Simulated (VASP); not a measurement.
Here is a VASP 6.6.1 calculation.

Contents of POSCAR:

```
NaCl
1.0
   -0.1818304836      3.0289332837      3.0289332837
    3.0289332837     -0.1818304836      3.0289332837
    3.0289332837      3.0289332837     -0.1818304836
Na Cl
1 1
Direct
   -0.0071548580     -0.0071548580     -0.0071548580
    0.2571548580      0.2571548580      0.2571548580
```

INCAR.step1

```
SYSTEM = NaCl
PREC     = Accurate       ! precision mode
ENCUT    = 400            ! plane-wave cutoff, eV
EDIFF    = 1E-5           ! SCF threshold, eV
ISMEAR   = 0              ! smearing method
SIGMA    = 0.01           ! smearing width, eV
LREAL    = .False.        ! projectors in reciprocal space
LASPH    = .True.         ! aspherical terms in the spheres
NELM     = 120            ! most SCF steps
ALGO     = Normal         ! electronic algorithm
ISIF     = 2              ! what is computed and relaxed
LWAVE    = .True.         ! write WAVECAR
LCHARG   = .False.        ! write CHGCAR
NBANDS   = 14             ! bands
GGA      = PE             ! functional
GGA_COMPAT= .False.
```

The input INCAR.step2:

```
SYSTEM = NaCl
PREC     = Accurate       ! precision mode
ENCUT    = 400            ! plane-wave cutoff, eV
EDIFF    = 1E-6           ! SCF threshold, eV
ISMEAR   = 0              ! smearing method
SIGMA    = 0.01           ! smearing width, eV
LREAL    = .False.        ! projectors in reciprocal space
LASPH    = .True.         ! aspherical terms in the spheres
NELM     = 120            ! most SCF steps
ALGO     = Normal         ! electronic algorithm
ISIF     = 2              ! what is computed and relaxed
LWAVE    = .False.        ! write WAVECAR
LCHARG   = .False.        ! write CHGCAR
GGA      = PE             ! functional
LHFCALC  = .True.         ! exact exchange
HFSCREEN = 0.2079         ! screening, 1/A
PRECFOCK = Normal       
NBANDS   = 14             ! bands
ISTART   = 1            
GGA_COMPAT= .False.
```

The input KPOINTS:

```
Automatic mesh
0
Gamma
  6 6 6
  0 0 0
```

Potentials or basis: VASP PAW PBE potentials, release 64 (Na_pv, Cl).

Command:

```console
$ cat potpaw_PBE.64/Na_pv/POTCAR potpaw_PBE.64/Cl/POTCAR > POTCAR
$ cp INCAR.step1 INCAR
$ mpirun -np 1 vasp_std > vasp.out
$ cp INCAR.step2 INCAR
$ mpirun -np 1 vasp_std > vasp.out
```

(1) Estimate the band gap on the k mesh.

(2) What does it give for the pressure?

Answers

(1) 5.99 eV.

(2) -0.4 GPa.

Caveat: the cell differs from its parent crystal (epitaxial 111 strain +4.0%); the structure was generated, so it needn't be the stable form of NaCl; the PAW data sets were made with another functional, which shifts forces and pressure a little.

The HSE06 single point behind this (2 atoms in its input) took 34 min (wall time) on one MPI rank of Intel Xeon Platinum 8259CL (Skylake/Cascade Lake). The host was shared with other jobs, which can slow a run.
